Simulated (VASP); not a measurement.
Here is a VASP 6.6.1 calculation.

Contents of INCAR:

```
SYSTEM = Ga8HN8
PREC = Accurate
ENCUT = 520
EDIFF = 1E-6
ISMEAR = 0
SIGMA = 0.02
LREAL = Auto
LASPH = .True.
NELM = 60
ALGO = Normal
ISIF = 2
LWAVE = .False.
LCHARG = .False.
GGA = PE
NBANDS = 86
NELECT = 144.0
```

File KPOINTS:

```
Automatic mesh
0
Gamma
  3 3 3
  0 0 0
```

POSCAR

```
Ga8HN8
1.0
    4.5484769843      0.0000000000      4.5484769843
    0.0000000000     -4.5484769843      4.5484769843
    4.5484769843     -4.5484769843      0.0000000000
Ga N H
8 8 1
Direct
    0.0210401197      0.4890385304      0.4890266583
    0.0010604649      0.0010338625      0.4957513268
    0.4962131298      0.4961816907      0.4962019172
    0.4890455657      0.0210181343      0.4890580974
    0.0010492523      0.4957442915      1.0010402418
   -0.0000073651      0.0000007695      0.9999981347
    0.4890269881      0.4890513919      1.0210329779
    0.4957526459      0.0010419971      1.0010595889
    0.1226938164      0.6255267444      0.1226935965
    0.1240491052      0.1240387721      0.1240471265
    0.6250073398      0.6250066802      0.1276388782
    0.6255157517      0.1227083267      0.1227140429
    0.1276456937      0.6249992052      0.6250018434
    0.1227059084      0.1226997525      0.6255225672
    0.6388885796      0.6388934164      0.6388925370
    0.6250176729      0.1276256870      0.6250196516
    0.7053468691      0.7052175950      0.7052945439
```

Potentials or basis: VASP PAW PBE potentials, release 64 (Ga_d, N, H).

The run is started by

```console
$ cat potpaw_PBE.64/Ga_d/POTCAR potpaw_PBE.64/N/POTCAR potpaw_PBE.64/H/POTCAR > POTCAR
$ mpirun -np 1 vasp_std > vasp.out
```

Task: Estimate the largest force.

Result: 0.036 eV/Å.

Forces in eV/Å, atoms in the order of the input:
```
Ga   0.007  0.023  0.006
Ga   0.000 -0.001  0.005
Ga  -0.008  0.008 -0.008
Ga  -0.022 -0.007  0.007
Ga   0.005 -0.001  0.000
Ga  -0.001  0.001 -0.001
Ga   0.007 -0.006 -0.022
Ga   0.000 -0.005  0.001
N    0.002 -0.001  0.001
N    0.000 -0.001  0.000
N    0.002 -0.002  0.004
N    0.001 -0.002  0.001
N    0.002 -0.004  0.002
N    0.001 -0.001  0.002
N   -0.020  0.021 -0.021
N    0.004 -0.002  0.002
H    0.020 -0.021  0.021
```

Caveat: the cell carries a net charge on a neutralising background, which shifts energy and pressure.

The PBE single point behind this (17 atoms in its input) took 9.2 min on one MPI rank of Intel Xeon Platinum 8488C (Sapphire Rapids). The host was shared with other jobs.
